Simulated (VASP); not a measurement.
# KI (Pm-3m) in VASP: further runs, part 2 of 2

VASP 6.6.1. Earlier steps stand in the parts before.

### 4 Single point, PBE

Input file INCAR:

```
SYSTEM = KI
ALGO = Normal ; EDIFF = 1E-6
ENCUT = 500 ; GGA = PE
GGA_COMPAT = .False. ; ISIF = 2
ISMEAR = 0 ; LASPH = .True.
LCHARG = .False. ; LREAL = .False.
LWAVE = .False. ; NBANDS = 15
NELM = 120 ; PREC = Accurate
SIGMA = 0.01
```

Input file KPOINTS:

```
k-points
0
Gamma
  6 6 6
  0 0 0
```

Input file POSCAR:

```
KI
1.0
    4.2909401558      0.0000000000      0.0000000000
    0.0000000000      4.2909401558      0.0000000000
    0.0000000000      0.0000000000      4.2909401558
K I
1 1
Direct
    0.0000000000      0.0000000000      0.0000000000
    0.5000000000      0.5000000000      0.5000000000
```

Potentials or basis: VASP PAW PBE potentials, release 64 (K_sv, I).

Started as:

```console
$ cat potpaw_PBE.64/K_sv/POTCAR potpaw_PBE.64/I/POTCAR > POTCAR
$ mpirun -np 1 vasp_std > vasp.out
```

OUTCAR:

```text
SYSTEM = KI
   EDIFF = 1E-6
   ENCUT = 500
   GGA = PE
   ISIF = 2
   ISMEAR = 0
   LASPH = .True.
   LREAL = .False.
   NELM = 120
   PREC = Accurate

 ion  position               nearest neighbor table
   1  0.000  0.000  0.000-
   2  0.500  0.500  0.500-

  LATTYP: Found a simple cubic cell.
 ALAT       =     4.2909401558

  Lattice vectors:

 A1 = (   4.2909401558,   0.0000000000,   0.0000000000)
 A2 = (   0.0000000000,   4.2909401558,   0.0000000000)
 A3 = (   0.0000000000,   0.0000000000,   4.2909401558)

Analysis of symmetry for initial positions (statically):
=====================================================================
 Subroutine PRICEL returns:
 Original cell was already a primitive cell.

 Routine SETGRP: Setting up the symmetry group for a
 simple cubic supercell.

 Subroutine GETGRP returns: Found 48 space group operations
 (whereof 48 operations were pure point group operations)
 out of a pool of 48 trial point group operations.

The static configuration has the point symmetry O_h .
[... 166 lines left out ...]
      1     -28.4950      2.00000
      2     -11.9479      2.00000
      3     -11.9479      2.00000
      4     -11.9479      2.00000
      5     -10.2776      2.00000
      6       0.5214      2.00000
      7       0.5214      2.00000
      8       0.5214      2.00000
      9       4.2130      0.00000
     10       5.6472      0.00000
     11       5.6472      0.00000
     12       9.2710      0.00000
     13       9.2710      0.00000
     14       9.2710      0.00000
[... 329 lines left out ...]
      2     -12.0124      2.00000
      3     -12.0124      2.00000
      4     -12.0124      2.00000
      5      -9.7574      2.00000
      6      -0.7744      2.00000
      7      -0.7744      2.00000
      8      -0.7744      2.00000
      9       6.5142      0.00000
     10       6.5142      0.00000
     11       6.5142      0.00000
     12       9.7249      0.00000
     13       9.7249      0.00000
     14       9.7249      0.00000
     15      10.0331      0.00000

------------------------ aborting loop because EDIFF is reached ----------------------------------------

  FORCE on cell =-STRESS in cart. coord.  units (eV):
  Direction    XX          YY          ZZ          XY          YZ          ZX
  --------------------------------------------------------------------------------------
  -------------------------------------------------------------------------------------
  Total        0.2527595      0.2527595      0.2527595     -0.0000000     -0.0000000      0.0000000
  in kB        5.1257897      5.1257897      5.1257897     -0.0000000     -0.0000000      0.0000000
  external PRESSURE =       5.1257897 kB  Pullay stress =       0.0000000 kB

 VOLUME and BASIS-vectors are now :
 -----------------------------------------------------------------------------
  energy-cutoff  :      500.00
  volume of cell :       79.01
      direct lattice vectors                 reciprocal lattice vectors
     4.290940156  0.000000000  0.000000000     0.233049160  0.000000000  0.000000000
     0.000000000  4.290940156  0.000000000     0.000000000  0.233049160  0.000000000
     0.000000000  0.000000000  4.290940156     0.000000000  0.000000000  0.233049160

 POSITION                                       TOTAL-FORCE (eV/Angst)
 -----------------------------------------------------------------------------------
      0.00000      0.00000      0.00000         0.000000      0.000000      0.000000
      2.14547      2.14547      2.14547         0.000000      0.000000      0.000000
 -----------------------------------------------------------------------------------
    total drift:                                0.000000      0.000000     -0.000000

  FREE ENERGIE OF THE ION-ELECTRON SYSTEM (eV)
  ---------------------------------------------------
  free  energy   TOTEN  =        -5.4207236207 eV

  energy  without entropy=       -5.4207236207  energy(sigma->0) =       -5.42072362
```

OSZICAR:

```text
N       E                     dE             d eps       ncg     rms          rms(c)
DAV:   1     0.830619739608E+02    0.83062E+02   -0.64205E+03   600   0.890E+02
DAV:   2    -0.719572275471E+00   -0.83782E+02   -0.79354E+02   755   0.208E+02
DAV:   3    -0.529740130262E+01   -0.45778E+01   -0.45601E+01   875   0.427E+01
DAV:   4    -0.552734379441E+01   -0.22994E+00   -0.22990E+00   889   0.809E+00
DAV:   5    -0.552953462587E+01   -0.21908E-02   -0.21908E-02   896   0.826E-01    0.269E+00
DAV:   6    -0.543764793887E+01    0.91887E-01   -0.66425E-02   754   0.174E+00    0.193E+00
DAV:   7    -0.541801206653E+01    0.19636E-01   -0.89744E-02   789   0.173E+00    0.741E-01
DAV:   8    -0.542051180214E+01   -0.24997E-02   -0.13167E-02   673   0.751E-01    0.156E-01
DAV:   9    -0.542064605224E+01   -0.13425E-03   -0.55839E-04   867   0.157E-01    0.722E-02
DAV:  10    -0.542070810685E+01   -0.62055E-04   -0.95533E-05   720   0.621E-02    0.150E-02
DAV:  11    -0.542072402903E+01   -0.15922E-04   -0.24413E-05   733   0.321E-02    0.183E-02
DAV:  12    -0.542072362066E+01    0.40837E-06   -0.50604E-07   679   0.558E-03
   1 F= -.54207236E+01 E0= -.54207236E+01  d E =-.109299E-33
```

stdout:

```text
POSCAR found type information on POSCAR K I
 POSCAR found :  2 types and       2 ions
 scaLAPACK will be used
 LDA part: xc-table for (Slater+PW92), standard interpolation
 POSCAR, INCAR and KPOINTS ok, starting setup
 FFT: planning ... GRIDC
 FFT: planning ... GRID_SOFT
 FFT: planning ... GRID
 WAVECAR not read
 entering main loop
```

Wall time 18 s (1 thread of Intel Xeon Platinum 8375C at 2.90GHz (Ice Lake), shared host); peak memory 0.19 GiB.

What came out:

```yaml
Free_energy: -5.4207 eV
Pressure: 0.5 GPa
Band_gap_on_the_k_mesh: 3.33 eV (least direct gap 3.69 eV)
```

Levels at points of the mesh, in eV from the valence-band top:
| k point | band 5 | band 6 | band 7 | band 8 | band 9 | band 10 | band 11 | band 12 |
| --- | --- | --- | --- | --- | --- | --- | --- | --- |
| (0.00, 0.00, 0.00) | -11.16 | -0.36 | -0.36 | -0.36 | 3.33 | 4.76 | 4.76 | 8.39 |
| (0.50, 0.00, 0.00) | -10.86 | -2.29 | -0.29 | -0.29 | 5.48 | 6.18 | 7.05 | 7.05 |
| (0.50, 0.50, 0.00) | -10.81 | -1.71 | -1.71 | 0.00 | 3.92 | 5.70 | 6.79 | 6.79 |
| (0.50, 0.50, 0.50) | -10.64 | -1.66 | -1.66 | -1.66 | 5.63 | 5.63 | 5.63 | 8.84 |

Caveat: spin-orbit coupling is left out, which moves the levels of the heavy elements.

### 5 Single point, r2SCAN

POSCAR is that of step 4.

Input file INCAR.step1:

```
SYSTEM = KI
PREC = Accurate
ENCUT = 550
ISMEAR = 0
SIGMA = 0.01
LREAL = .FALSE.
LASPH = .TRUE.
NELM = 120
NBANDS = 15
GGA = PE
ALGO = Normal
EDIFF = 1E-5
LWAVE = .TRUE.
LCHARG = .FALSE.
GGA_COMPAT = .FALSE.
```

Input file INCAR.step2:

```
SYSTEM = KI
PREC = Accurate
ENCUT = 550
EDIFF = 1E-6
ISMEAR = 0
SIGMA = 0.01
LREAL = .FALSE.
LASPH = .TRUE.
NELM = 120
ALGO = Normal
ISIF = 2
LWAVE = .FALSE.
LCHARG = .FALSE.
METAGGA = R2SCAN
LMIXTAU = .TRUE.
NBANDS = 15
ISTART = 1
GGA_COMPAT = .FALSE.
```

Input file KPOINTS:

```
Automatic mesh
0
G
  4 4 4
  0 0 0
```

Started as:

```console
$ cat potpaw_PBE.64/K_sv/POTCAR potpaw_PBE.64/I/POTCAR > POTCAR
$ cp INCAR.step1 INCAR
$ mpirun -np 1 vasp_std > vasp.out
$ cp INCAR.step2 INCAR
$ mpirun -np 1 vasp_std > vasp.out
```

Run time: 78 s. Hardware: 1 thread of Intel Xeon Platinum 8375C at 2.90GHz (Ice Lake), shared host; peak memory 0.22 GiB.

It converged, with:

* Free energy: -33.8579 eV
* Pressure: 0.1 GPa
* Band gap on the k mesh: 4.04 eV (least direct gap 4.41 eV)

Levels at points of the mesh, in eV from the valence-band top:
| k point | band 6 | band 7 | band 8 | band 9 | band 10 | band 11 |
| --- | --- | --- | --- | --- | --- | --- |
| (0.00, 0.00, 0.00) | -0.37 | -0.37 | -0.37 | 4.04 | 5.25 | 5.25 |
| (0.50, 0.00, 0.00) | -2.31 | -0.29 | -0.29 | 6.14 | 6.71 | 7.63 |
| (0.50, 0.50, 0.00) | -1.75 | -1.75 | 0.00 | 4.44 | 6.36 | 7.41 |
| (0.50, 0.50, 0.50) | -1.69 | -1.69 | -1.69 | 6.13 | 6.13 | 6.13 |

Caveat: the PAW data sets were made with another functional, which shifts forces and pressure a little; spin-orbit coupling is left out, which moves the levels of the heavy elements. A k mesh can miss the band edges.

### 6 The runs side by side

| level | k mesh | cutoff (eV) | gap on the mesh (eV) | pressure (GPa) |
| --- | --- | --- | --- | --- |
| PBE | 2 × 2 × 2 | 500 | 3.23 | 2.4 |
| r2SCAN | 2 × 2 × 2 | 550 | 3.94 | 1.8 |
| PBE | 6 × 6 × 6 | 500 | 3.33 | 0.5 |
| r2SCAN | 4 × 4 × 4 | 550 | 4.04 | 0.1 |

Alike in all rows: task single point; potentials or basis VASP PAW PBE potentials, release 64 (K_sv, I); no spin polarisation; cell as given; smearing gaussian 0.01 eV.

Caveats: some runs use coarse meshes; spin-orbit coupling is left out, which moves the levels of the heavy elements; the PAW data sets were made with another functional, which shifts forces and pressure a little (at least some runs).

Total energies depend on the potentials used, so only differences within one code and one set of settings carry meaning.
